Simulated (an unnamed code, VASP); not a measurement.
## PbSe in VASP and in the unnamed code

```
CELL_PARAMETERS angstrom
-2.18808 2.18808 3.16443
2.18808 -2.18808 3.16443
2.18808 2.18808 -3.16443
ATOMIC_POSITIONS crystal
Pb 0.51728 0.51728 0.00000
Se 0.97733 0.97733 0.00000
```

Change from the starting cell: the structure that the rattled cell fell into.

Alike in both runs: task relaxation of cell and atoms; functional PBE; k mesh 6 × 6 × 6; occupations gaussian, width 0.1 eV; no spin polarisation.

|  | VASP | unnamed code |
| --- | --- | --- |
| version | VASP 6.6.1 | unnamed code |
| potentials or method | VASP PAW PBE potentials, release 64 (Pb_d, Se) | scalar-relativistic, plane waves, PAW |
| plane-wave cutoff (eV) | 600 | 420 |
| valence electrons in the cell | 20 | 30 |

The unnamed code gave:

| Item | Value |
| --- | --- |
| gap on the k mesh at the Fermi level, each at its own relaxed structure (eV) | 0.66 |
| relaxed volume (Å³/atom) | 30.32 |
| relaxed length of the cell vector where the two differ most in proportion (Å) | 4.416 |

**Question.** Estimate VASP's values.

**Answer.** gap on the k mesh at the Fermi level, each at its own relaxed structure (eV): 0.48; relaxed volume (Å³/atom): 30.15; relaxed length of the cell vector where the two differ most in proportion (Å): 4.403.

VASP's potentials hold 20 valence electrons a cell and the unnamed code's 30, so a difference there can come from the potentials and not from the codes.

Spin-orbit coupling is off throughout.

Cost of the runs:

- unnamed code: 12 s of wall time on 1 thread of an Arm Neoverse V2, started by `dft run input.yaml --threads 1 --pin off --max-ram 2048MiB --backend cpu --events-out ev --progress --plain --runs-dir out`.

Each run was timed once on a shared host, so it is rough. The unnamed code's time covers its whole relaxation, of 4 steps. The unnamed code was a development build.
